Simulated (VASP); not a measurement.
Set up this calculation in VASP 6.6.1, as the native input.

| Item | Value |
| --- | --- |
| Task | relaxation of cell and atoms |
| Functional | PBE |
| Potentials or basis | VASP PAW PBE potentials, release 64 (Mg, Sn_d, N) |
| Cutoff | 600 eV |
| k mesh | 3 × 3 × 4 |
| Occupations | gaussian, width 0.2 eV |
| Spin | no spin polarisation |
| Dipole correction | no |
| Further INCAR settings | ALGO = Normal; EDIFF = 1e-06; IBRION = 2; EDIFFG = -0.08; NSW = 36; ISIF = 3 |

The structure of Mg3Sn2N2 lies in POSCAR:

```
Mg3Sn2N2
1.0
    3.9155029300     -3.6326810900      0.0000000000
    3.9155029300      3.6326810900      0.0000000000
   -2.4324435900      0.0000000000      4.3338844900
Mg Sn N
3 2 2
Direct
    0.1639137200      0.8360862800      0.0000000000
    0.8360862800      0.1639137200      0.0000000000
    0.5000000000      0.5000000000      0.0000000000
    0.8195681600      0.1804318400      0.5000000000
    0.1804318400      0.8195681600      0.5000000000
    0.6961699000      0.6961699000      0.0225392900
    0.3038301000      0.3038301000      0.9774607100
```

The cell was generated, and may not be a known phase.

One way to write it, as run:

INCAR

```
SYSTEM = Mg3Sn2N2
  PREC = Accurate
  ENCUT = 600
  EDIFF = 1E-6
  ISMEAR = 0
  SIGMA = 0.2
  LREAL = .FALSE.
  LASPH = .TRUE.
  NELM = 100
  ALGO = Normal
  ISIF = 3
  LWAVE = .FALSE.
  LCHARG = .FALSE.
  GGA = PE
  IBRION = 2
  NSW = 36
  EDIFFG = -0.08
```

KPOINTS

```
regular mesh
0
G
  3 3 4
  0 0 0
```

Potentials or basis: VASP PAW PBE potentials, release 64 (Mg, Sn_d, N).

Launch:

```bash
$ cat potpaw_PBE.64/Mg/POTCAR potpaw_PBE.64/Sn_d/POTCAR potpaw_PBE.64/N/POTCAR > POTCAR
$ mpirun -np 1 vasp_std > vasp.out
```

Results of the run:

* Relaxed volume: 19.63 Å³/atom
* Relaxed cell: a = 5.721 Å, b = 5.721 Å, c = 6.013 Å, α = 113.00°, β = 113.00°, γ = 109.11°
* Space group after relaxing (to 0.1 Å): C2/m (No. 12)
* Energy gained by relaxing: 1998.6 meV/atom
* Ionic steps: 28
* Pressure after relaxing: -0.1 GPa
* Largest force after relaxing: 0.054 eV/Å
* Band gap on the k mesh: zero (bands 22 and 23 overlap by 0.67 eV)

Caveat: the k points lie up to 0.39 Å⁻¹ apart in the final cell, too coarse for converged energies and pressures of a metal; a cell axis changed by over 15 % at a fixed basis, so the end point is rough; spin-orbit coupling is left out, which moves the levels of the heavy elements; the relaxation stopped at a loose force limit of 0.08 eV/Å, so its end isn't a converged minimum.

Run time: 12 min on 1 thread of Intel(R) Xeon(R) 6975P-C (Granite Rapids), with other jobs on the host, peak memory 0.33 GiB.
